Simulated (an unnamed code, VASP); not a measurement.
# Ce2VO4 in VASP and in the unnamed code

The input POSCAR:

```
Ce2VO4
1.0
    0.0000000000      3.8437309900      0.0000000000
    3.8437309900      0.0000000000      0.0000000000
    1.9218649900      1.9218649900     -6.1346546900
Ce O V
2 4 1
Direct
    0.3560000000      0.3560000000      0.2880000000
    0.6440000000      0.6440000000      0.7120000000
    0.5000000000      0.0000000000      0.0000000000
    0.0000000000      0.5000000000      0.0000000000
    0.1660000000      0.1660000000      0.6680000000
    0.8340000000      0.8340000000      0.3320000000
    0.0000000000      0.0000000000      0.0000000000
```

INCAR.step1

```
PREC     = Accurate       # precision mode
ENCUT    = 800            # plane-wave cutoff, eV
ISMEAR   = -1             # smearing method
SIGMA    = 0.1            # smearing width, eV
LREAL    = F              # projectors in reciprocal space
LASPH    = T              # aspherical terms in the spheres
NELM     = 200            # most SCF steps
NBANDS   = 40             # bands
GGA      = PE             # functional
ALGO     = Normal         # electronic algorithm
EDIFF    = 1E-5           # SCF threshold, eV
LWAVE    = T              # write WAVECAR
LCHARG   = F              # write CHGCAR
GGA_COMPAT= F            
LMAXMIX  = 6              # l up to which the mixer works
```

Contents of INCAR.step2:

```
PREC     = Accurate       # precision mode
ENCUT    = 800            # plane-wave cutoff, eV
EDIFF    = 1E-6           # SCF threshold, eV
ISMEAR   = -1             # smearing method
SIGMA    = 0.1            # smearing width, eV
LREAL    = F              # projectors in reciprocal space
LASPH    = T              # aspherical terms in the spheres
NELM     = 200            # most SCF steps
ALGO     = Normal         # electronic algorithm
ISIF     = 2              # what is computed and relaxed
LWAVE    = F              # write WAVECAR
LCHARG   = F              # write CHGCAR
METAGGA  = R2SCAN         # meta-GGA
LMIXTAU  = T            
NBANDS   = 40             # bands
ISTART   = 1            
GGA_COMPAT= F            
LMAXMIX  = 6              # l up to which the mixer works
```

Contents of KPOINTS:

```
Automatic mesh
0
Gamma
  5 5 5
```

Input for the unnamed code:

```yaml
crystal:
  lattice:
    - [0.0, 3.84373099, 0.0]
    - [3.84373099, 0.0, 0.0]
    - [1.92186499, 1.92186499, -6.13465469]
  atoms:
    - { symbol: Ce, position: [0.356, 0.356, 0.288] }
    - { symbol: Ce, position: [0.644, 0.644, 0.712] }
    - { symbol: O, position: [0.5, 0.0, 0.0] }
    - { symbol: O, position: [0.0, 0.5, 0.0] }
    - { symbol: V, position: [0.0, 0.0, 0.0] }
    - { symbol: O, position: [0.166, 0.166, 0.668] }
    - { symbol: O, position: [0.834, 0.834, 0.332] }
  symmetry: { tolerance: 0.0003 }
kpoints:
  mp_grid: { grid: [5, 5, 5], shift: [0, 0, 0] }
magnetization:
  spin_polarized: false
scf:
  occupations: { method: fermi_dirac }
hamiltonian:
  pseudopotentials: { kind: paw }
  xc: r2scan
basis:
  ecutwfc: 500
output:
  forces: true
  stress: true
  eigenvalues: true
```

Alike in both runs: task single point; functional r2SCAN; k mesh 5 × 5 × 5; no spin polarisation.

|  | VASP | unnamed code |
| --- | --- | --- |
| version | VASP 6.6.1 | unnamed code |
| potentials or method | VASP PAW PBE potentials, release 64 (Ce, O, V_sv) | PAW plane waves |
| plane-wave cutoff (eV) | 800 | 500 |
| occupations | fermi-dirac, width 0.1 eV | fermi-dirac |
| valence electrons in the cell | 61 | 61 |

The unnamed code gave:

* gap on the k mesh at the Fermi level (eV): none
* pressure (GPa): -3.2
* rms of the force components (eV/Å): 0.252

Q: Which values does VASP return?

A: gap on the k mesh at the Fermi level (eV): none; pressure (GPa): -3.0; rms of the force components (eV/Å): 0.261.

VASP's potentials were made for PBE, not for r2SCAN. A gap of «none» marks a metal or a gap that the smearing closes. The unnamed code's warnings: structure snapped to symmetry.

Spin-orbit coupling is off throughout.

Run times:

|  | VASP | unnamed code |
| --- | --- | --- |
| wall time | not given | 22 s |
| run on | 1 core | 1 thread |
| processor | Intel Xeon 8259CL | Intel Xeon 6975P-C (Granite Rapids) |
| launch command | `mpirun -np 1 vasp_std > vasp.out` | `dft run input.yaml --threads 1 --pin off --max-ram 2560MiB --backend cpu --events-out ev --progress --plain --runs-dir out` |

Each run was timed once on a shared host, so it is rough. A time includes anything else that the run computed. The unnamed code was a development build. These times show the scale of the cost.
